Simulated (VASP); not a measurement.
# KBr (I4/mmm) in VASP: a series of runs

The runs below take KBr through single point, with PBE, r2SCAN, HSE06.

Everything below comes from runs of VASP 6.6.1. Logs are shortened: lines on timing, memory, paths and dates and some standing lists are left out, and cuts for length are marked.

### 1 The cell of the first run

It takes space group I4/mmm (No. 139, tetragonal). The conventional cell has a = 4.941 Å, b = 4.941 Å, c = 6.520 Å, α = 90.00°, β = 90.00°, γ = 90.00°. Within 4.3 Å of K (site symmetry 4/mmm) lie 6 Br at 3.26 to 3.49 Å. Within 4.3 Å of Br (site symmetry 4/mmm) lie 6 K at 3.26 to 3.49 Å.

### 2 Single point, PBE (epitaxial xy strain +5.8%)

The input, INCAR:

```
SYSTEM = KBr
PREC = Accurate
ENCUT = 520
EDIFF = 1E-6
ISMEAR = -1
SIGMA = 0.02
LREAL = .FALSE.
LASPH = .TRUE.
NELM = 100
ALGO = Normal
ISIF = 2
LWAVE = .FALSE.
LCHARG = .FALSE.
GGA = PE
NBANDS = 15
```

The input, KPOINTS:

```
regular mesh
0
G
  6 6 6
  0 0 0
```

The input, POSCAR:

```
KBr
1.0
    0.0000000000      3.4937781937      3.2601583471
    3.4937781937      0.0000000000      3.2601583471
    3.4937781937      3.4937781937      0.0000000000
K Br
1 1
Direct
    0.0000000000      0.0000000000      0.0000000000
    0.5000000000      0.5000000000      0.5000000000
```

Potentials or basis: VASP PAW PBE potentials, release 64 (K_sv, Br).

The run is started by

```console
$ cat potpaw_PBE.64/K_sv/POTCAR potpaw_PBE.64/Br/POTCAR > POTCAR
$ mpirun -np 1 vasp_std > vasp.out
```

OUTCAR:

```text
SYSTEM = KBr
   PREC = Accurate
   ENCUT = 520
   EDIFF = 1E-6
   ISMEAR = -1
   LREAL = .FALSE.
   LASPH = .TRUE.
   NELM = 100
   ISIF = 2
   GGA = PE

 ion  position               nearest neighbor table
   1  0.000  0.000  0.000-   2 3.26   2 3.26
   2  0.500  0.500  0.500-   1 3.26   1 3.26

  LATTYP: Found a body centered tetragonal cell.
 ALAT       =     4.9409485055
 C/A-ratio  =     1.3196487855

  Lattice vectors:

 A1 = (   0.0000000000,  -3.4937781937,  -3.2601583471)
 A2 = (   0.0000000000,   3.4937781937,  -3.2601583471)
 A3 = (   3.4937781937,   0.0000000000,   3.2601583471)

Analysis of symmetry for initial positions (statically):
=====================================================================
 Subroutine PRICEL returns:
 Original cell was already a primitive cell.

 Routine SETGRP: Setting up the symmetry group for a
 body centered tetragonal supercell.

 Subroutine GETGRP returns: Found 16 space group operations
 (whereof 16 operations were pure point group operations)
 out of a pool of 16 trial point group operations.

The static configuration has the point symmetry D_4h.

Analysis of symmetry for dynamics (positions and initial velocities):
=====================================================================
 Subroutine PRICEL returns:
 Original cell was already a primitive cell.

 Routine SETGRP: Setting up the symmetry group for a
 body centered tetragonal supercell.

 Subroutine GETGRP returns: Found 16 space group operations
 (whereof 16 operations were pure point group operations)
 out of a pool of 16 trial point group operations.

The dynamic configuration has the point symmetry D_4h.

 Subroutine INISYM returns: Found 16 space group operations
 (whereof 16 operations are pure point group operations),
 and found     1 'primitive' translations

----------------------------------------------------------------------------------------

                                     Primitive cell

  volume of cell :      79.5902

  direct lattice vectors                    reciprocal lattice vectors
     0.000000000  3.493778194  3.260158347    -0.143111546  0.143111546  0.153366784
     3.493778194  0.000000000  3.260158347     0.143111546 -0.143111546  0.153366784
     3.493778194  3.493778194  0.000000000     0.143111546  0.143111546 -0.153366784

  length of vectors
     4.778610521  4.778610521  4.940948505     0.253935424  0.253935424  0.253935424

  position of ions in fractional coordinates (direct lattice)
     0.000000000  0.000000000  0.000000000
     0.500000000  0.500000000  0.500000000

[... 87 lines left out ...]
   NELECT =      16.0000    total number of electrons
   NUPDOWN=      -1.0000    fix difference up-down
   EMIN   =  10.00;   EMAX   =-10.00  energy-range for DOS
   EFERMI =   0.00;   METHOD = LEGACY
   ISMEAR =    -1;   SIGMA  =   0.02  broadening in eV -4-tet -1-fermi 0-gaus
   EFERMI_NEDOS =   21; number of points for ismear=-14 and -15
   IALGO  =     38    algorithm
   IMIX   =      4    mixing-type and parameters
     AMIX     =   0.40;   BMIX     =  1.00
     AMIX_MAG =   1.60;   BMIX_MAG =  1.00
  volume/ion in A,a.u.               =      39.80       268.55
  Fermi-wavevector in a.u.,A,eV,Ry     =   0.959022  1.812288 12.513583  0.919722
  Thomas-Fermi vector in A             =   2.088181
   LORBIT       =      0    0 simple, 1 ext, 2 COOP (PROOUT), +10 PAW based schemes
   GGA     = PE    functional components
   LHFCALC =     F    Hartree Fock is set to
   AEXX    =    0.0000 exact exchange contribution
   IVDW    =     0    specifies the selected vdW correction
   LEPSILON=     F    determine dielectric tensor
   LRPA    =     F    only Hartree local field effects (RPA)
 non-spin polarized calculation
  energy-cutoff  :      520.00
  volume of cell :       79.59
 maximum number of plane-waves:      2168
   NGX = 17   NGY = 17   NGZ = 19

 number of electron      16.0000001 magnetization

 Free energy of the ion-electron system (eV)
  ---------------------------------------------------
  ext. energy  EPLUGINS =         0.00000000
  ---------------------------------------------------
  free energy    TOTEN  =        -6.19922501 eV

  energy without entropy =       -6.19922501  energy(sigma->0) =       -6.19922501

 E-fermi :  -1.6818     XC(G=0):  -6.9663

 val. band max:       -2.1093466274   @ k =   0.0000   0.0000   0.0000
 cond. band min:       2.0583564315   @ k =   0.0000   0.0000   0.0000
 fundamental gap:      4.1677030589
 Fermi energy:        -1.6817760589

 k-point     1 :       0.0000    0.0000    0.0000
  band No.  band energies     occupation
      1     -30.1146      2.00000
      2     -14.3000      2.00000
      3     -13.5892      2.00000
      4     -13.5892      2.00000
      5     -13.5821      2.00000
      6      -2.1169      2.00000
      7      -2.1169      2.00000
      8      -2.1093      2.00000
      9       2.0584      0.00000
     10       5.3331      0.00000
     11       5.3331      0.00000
     12       5.7185      0.00000
     13       6.0612      0.00000
     14       6.3833      0.00000
[... 401 lines left out ...]
      2     -14.3090      2.00000
      3     -13.6294      2.00000
      4     -13.6023      2.00000
      5     -13.5310      2.00000
      6      -2.8135      2.00000
      7      -2.4769      2.00000
      8      -2.3425      2.00000
      9       4.2397      0.00000
     10       4.9077      0.00000
     11       6.3609      0.00000
     12       7.1773      0.00000
     13       7.2610      0.00000
     14       8.0139      0.00000
     15       8.3138      0.00000

 [... further k-points ...]

------------------------ aborting loop because EDIFF is reached ----------------------------------------

  FORCE on cell =-STRESS in cart. coord.  units (eV):
  Direction    XX          YY          ZZ          XY          YZ          ZX
  --------------------------------------------------------------------------------------
  -------------------------------------------------------------------------------------
  Total       -0.4773622     -0.4773622      0.2844671      0.0000000     -0.0000000      0.0000000
  in kB       -9.6094657     -9.6094657      5.7264214      0.0000000     -0.0000000      0.0000000
  external PRESSURE =      -4.4975034 kB  Pullay stress =       0.0000000 kB

 VOLUME and BASIS-vectors are now :
 -----------------------------------------------------------------------------
  energy-cutoff  :      520.00
  volume of cell :       79.59
      direct lattice vectors                 reciprocal lattice vectors
     0.000000000  3.493778194  3.260158347    -0.143111546  0.143111546  0.153366784
     3.493778194  0.000000000  3.260158347     0.143111546 -0.143111546  0.153366784
     3.493778194  3.493778194  0.000000000     0.143111546  0.143111546 -0.153366784

 POSITION                                       TOTAL-FORCE (eV/Angst)
 -----------------------------------------------------------------------------------
      0.00000      0.00000      0.00000         0.000000      0.000000     -0.000000
      3.49378      3.49378      3.26016         0.000000      0.000000      0.000000
 -----------------------------------------------------------------------------------
    total drift:                                0.000000      0.000000      0.000000

  FREE ENERGIE OF THE ION-ELECTRON SYSTEM (eV)
  ---------------------------------------------------
  free  energy   TOTEN  =        -6.1992250131 eV

  energy  without entropy=       -6.1992250131  energy(sigma->0) =       -6.19922501
```

stdout:

```text
POSCAR found type information on POSCAR K Br
 POSCAR found :  2 types and       2 ions
 scaLAPACK will be used
 LDA part: xc-table for (Slater+PW92), standard interpolation
 POSCAR, INCAR and KPOINTS ok, starting setup
 FFT: planning ... GRIDC
 FFT: planning ... GRID_SOFT
 FFT: planning ... GRID
 WAVECAR not read
 entering main loop
```

It took 24 s on 1 thread of Intel Xeon Platinum 8559C (Emerald Rapids), shared host; peak memory 0.23 GiB.

Results:

* Free energy: -6.1992 eV
* Pressure: -0.4 GPa
* Band gap on the k mesh: 4.17 eV

Stress tensor (GPa, compression positive):
```
-0.96  0.00  0.00
 0.00 -0.96  0.00
 0.00  0.00  0.57
```

Caveat: the cell differs from its parent crystal (epitaxial xy strain +5.8%).

### 3 Single point, r2SCAN (epitaxial xy strain +5.8%)

POSCAR is that of step 2.

The input, INCAR.step1:

```
SYSTEM = KBr
PREC     = Accurate       ! precision mode
ENCUT    = 520            ! plane-wave cutoff, eV
ISMEAR   = 0              ! smearing method
SIGMA    = 0.01           ! smearing width, eV
LREAL    = .FALSE.        ! projectors in reciprocal space
LASPH    = .TRUE.         ! aspherical terms in the spheres
NELM     = 80             ! most SCF steps
NBANDS   = 15             ! bands
GGA      = PE             ! functional
ALGO     = Normal         ! electronic algorithm
EDIFF    = 1E-4           ! SCF threshold, eV
LWAVE    = .TRUE.         ! write WAVECAR
LCHARG   = .FALSE.        ! write CHGCAR
```

The input, INCAR.step2:

```
SYSTEM = KBr
PREC     = Accurate       ! precision mode
ENCUT    = 520            ! plane-wave cutoff, eV
EDIFF    = 1E-6           ! SCF threshold, eV
ISMEAR   = 0              ! smearing method
SIGMA    = 0.01           ! smearing width, eV
LREAL    = .FALSE.        ! projectors in reciprocal space
LASPH    = .TRUE.         ! aspherical terms in the spheres
NELM     = 80             ! most SCF steps
ALGO     = Normal         ! electronic algorithm
ISIF     = 2              ! what is computed and relaxed
LWAVE    = .FALSE.        ! write WAVECAR
LCHARG   = .TRUE.         ! write CHGCAR
METAGGA  = R2SCAN         ! meta-GGA
LMIXTAU  = .TRUE.       
LELF     = .TRUE.         ! ELF
LVHAR    = .TRUE.       
NBANDS   = 15             ! bands
ISTART   = 1
```

KPOINTS is that of step 2.

Potentials or basis: VASP PAW PBE potentials, release 64 (K_sv, Br).

The run is started by

```console
$ cat potpaw_PBE.64/K_sv/POTCAR potpaw_PBE.64/Br/POTCAR > POTCAR
$ cp INCAR.step1 INCAR
$ mpirun -np 1 vasp_std > vasp.out
$ cp INCAR.step2 INCAR
$ mpirun -np 1 vasp_std > vasp.out
```

It took 95 s on 1 thread of Intel Xeon Platinum 8559C (Emerald Rapids), shared host; peak memory 0.24 GiB.

It converged, with:

| Item | Value |
| --- | --- |
| Free energy | -23.2009 eV |
| Pressure | -1.1 GPa |
| Band gap on the k mesh | 4.79 eV |

Stress tensor (GPa, compression positive):
```
-1.59  0.00  0.00
 0.00 -1.59  0.00
 0.00  0.00  0.03
```

Levels at points of the mesh, in eV from the valence-band top:
```
           k point  band 6  band 7  band 8  band 9  band 10  band 11
(0.00, 0.00, 0.00)   -0.01   -0.01    0.00    4.79     8.08     8.08
(0.50, 0.00, 0.00)   -0.99   -0.27   -0.27    6.90     8.45    10.21
(0.50, 0.50, 0.00)   -0.67   -0.31   -0.31    6.37     7.73     9.79
(0.50, 0.00, 0.50)   -0.75   -0.25   -0.21    6.49     7.62     9.42
```

Caveat: the cell differs from its parent crystal (epitaxial xy strain +5.8%); the PAW data sets were made with another functional, which shifts forces and pressure a little.

(Part 1 of 2 ends here.)
